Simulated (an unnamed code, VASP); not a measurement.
## One calculation of AlN, two programs

Contents of POSCAR:

```
AlN
1.0
   -0.0770983581      2.1951731109      2.1951731109
    2.1951731109     -0.0770983581      2.1951731109
    2.1951731109      2.1951731109     -0.0770983581
Al N
1 1
Direct
   -0.0019950247     -0.0019950247     -0.0019950247
    0.2519950247      0.2519950247      0.2519950247
```

Contents of INCAR.step1:

```
PREC = Accurate
ENCUT = 520
EDIFF = 1E-5
ISMEAR = 0
SIGMA = 0.01
LREAL = F
LASPH = T
NELM = 100
ALGO = Normal
ISIF = 2
LWAVE = T
LCHARG = F
NBANDS = 11
GGA = PE
```

Contents of INCAR.step2:

```
PREC = Accurate
ENCUT = 520
EDIFF = 1E-6
ISMEAR = 0
SIGMA = 0.01
LREAL = F
LASPH = T
NELM = 100
ALGO = Normal
ISIF = 2
LWAVE = F
LCHARG = F
GGA = PE
LHFCALC = T
HFSCREEN = 0.2079
PRECFOCK = Normal
NBANDS = 11
ISTART = 1
```

File KPOINTS:

```
Automatic mesh
0
Gamma
  8 8 8
```

Input for the unnamed code:

```yaml
crystal:
  lattice:
    - [-0.0770983581, 2.1951731109, 2.1951731109]
    - [2.1951731109, -0.0770983581, 2.1951731109]
    - [2.1951731109, 2.1951731109, -0.0770983581]
  atoms:
    - { symbol: Al, position: [-0.0019950247, -0.0019950247, -0.0019950247] }
    - { symbol: "N", position: [0.2519950247, 0.2519950247, 0.2519950247] }
kpoints:
  mp_grid: { grid: [8, 8, 8] }
  band_path:
    path:
      - [0.0, 0.0, 0.0]
      - [-0.5, -0.5, 0.0]
      - [-0.375, -0.375, 0.25]
      - [-0.375, 0.0, 0.375]
      - [0.0, 0.0, 0.5]
      - [-0.5, -0.25, 0.25]
      - [0.0, 0.5, 0.5]
    npoints: 1
hamiltonian:
  xc: hse06
scf:
  occupations: { method: fixed }
  n_extra_bands: 4
output:
  forces: true
  stress: true
  eigenvalues: true
```

Change from the starting cell: epitaxial_111 strain +4.0%.

Alike in both runs: task single point; functional HSE06; k mesh 8 × 8 × 8; no spin polarisation.

|  | VASP | unnamed code |
| --- | --- | --- |
| version | VASP 6.6.1 | unnamed code |
| potentials or method | VASP PAW PBE potentials, release 64 (Al, N) | plane waves, PAW |
| plane-wave cutoff (eV) | 520 | 420 |
| occupations | gaussian, width 0.01 eV | fixed |
| valence electrons in the cell | 8 | 8 |

```tsv
	VASP	unnamed code	unnamed code less VASP
gap on the k mesh at the Fermi level (eV)	4.21	4.21	0.000
pressure (GPa)	-12.8	-12.6	+0.19
traceless stress, the component that is largest in VASP (GPa)	5.96	5.91	-0.044
```

The unnamed code's warnings: stress exchange threshold loose, stress scf threshold loose.

Cost of the runs:

|  | unnamed code | VASP |
| --- | --- | --- |
| wall time | 26 s | not given |
| run on | 2 threads | 1 core |
| processor | AMD EPYC 7R13 (Zen 3) | virtual AMD Turin |
| GPUs | 1 NVIDIA H100 GPU | none |
| launch command | not recorded | `mpirun -np 1 vasp_std > vasp.out` |

Each run was timed once on a shared host, so it is rough. A time includes anything else that the run computed. The unnamed code was a development build.
